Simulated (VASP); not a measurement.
Crystal: HfSiO4.

```
Hf Si O
1.0
    -3.28625    3.28625    2.98160
     3.28625   -3.28625    2.98160
     3.28625    3.28625   -2.98160
Hf Si O
2 2 8
Direct
  0.00000 0.00000 0.00000
  0.75000 0.25000 0.50000
  0.50000 0.50000 0.00000
  0.25000 0.75000 0.50000
  0.68020 0.49570 0.81550
  0.24570 0.93020 0.31550
  0.68020 0.86470 0.18450
  0.61470 0.93020 0.68450
  0.06980 0.38530 0.31550
  0.50430 0.31980 0.18450
  0.06980 0.75430 0.68450
  0.13530 0.31980 0.81550
```

```yaml
Program: VASP 6.6.1
Task: relaxation of cell and atoms
Functional: revPBE
Dispersion: D4
Potentials_or_basis: VASP PAW PBE potentials, release 64 (Hf_pv, Si, O)
Cutoff: 600 eV
k_mesh: 5 × 5 × 5
Occupations: fermi-dirac, width 0.05 eV
Spin: no spin polarisation
```

At the start: pressure 1.7 GPa; volume 10.73 Å³/atom.

Where does the relaxation end?

Over 11 steps the energy falls by 2.0 meV/atom and the volume is 10.77 Å³/atom (+0.3 %); space group I4_1/amd (No. 141, to 0.1 Å) before and after.

Step by step:
```
step  energy change (eV)  largest force (eV/Å)  pressure (GPa)  volume (Å³)
   1              0.0000                0.5431            1.66       128.80
   2              0.0684                0.9980           -4.16       130.88
   3             -0.0229                0.0200           -0.40       129.48
   4             -0.0229                0.0258           -0.37       129.47
   5             -0.0240                0.0235            0.23       129.07
   6             -0.0240                0.0228            0.19       129.10
   7             -0.0242                0.0155           -0.08       129.20
   8             -0.0242                0.0156           -0.05       129.20
   9             -0.0243                0.0165            0.03       129.17
  10             -0.0243                0.0120            0.03       129.18
  11             -0.0243                0.0010           -0.03       129.19
```

Final structure:
```
CELL_PARAMETERS angstrom
-3.28374 3.28374 2.99530
3.28374 -3.28374 2.99530
3.28374 3.28374 -2.99530
ATOMIC_POSITIONS crystal
Hf 0.00000 0.00000 0.00000
Hf 0.75000 0.25000 0.50000
Si 0.50000 0.50000 0.00000
Si 0.25000 0.75000 0.50000
O 0.68066 0.49476 0.81410
O 0.24476 0.93066 0.31410
O 0.68066 0.86656 0.18590
O 0.61656 0.93066 0.68590
O 0.06934 0.38344 0.31410
O 0.50524 0.31934 0.18590
O 0.06934 0.75524 0.68590
O 0.13344 0.31934 0.81410
```

Caveat: the PAW data sets were made with another functional, which shifts forces and pressure a little.

Run time: a run of the revPBE+D4 cell relaxation behind this (12 atoms in its input) took 13 min (wall time) on one MPI rank of Intel Xeon Platinum 8488C (Sapphire Rapids). The command was `mpirun -np 1 vasp_std > vasp.out`. The host was shared, so the time is rough.
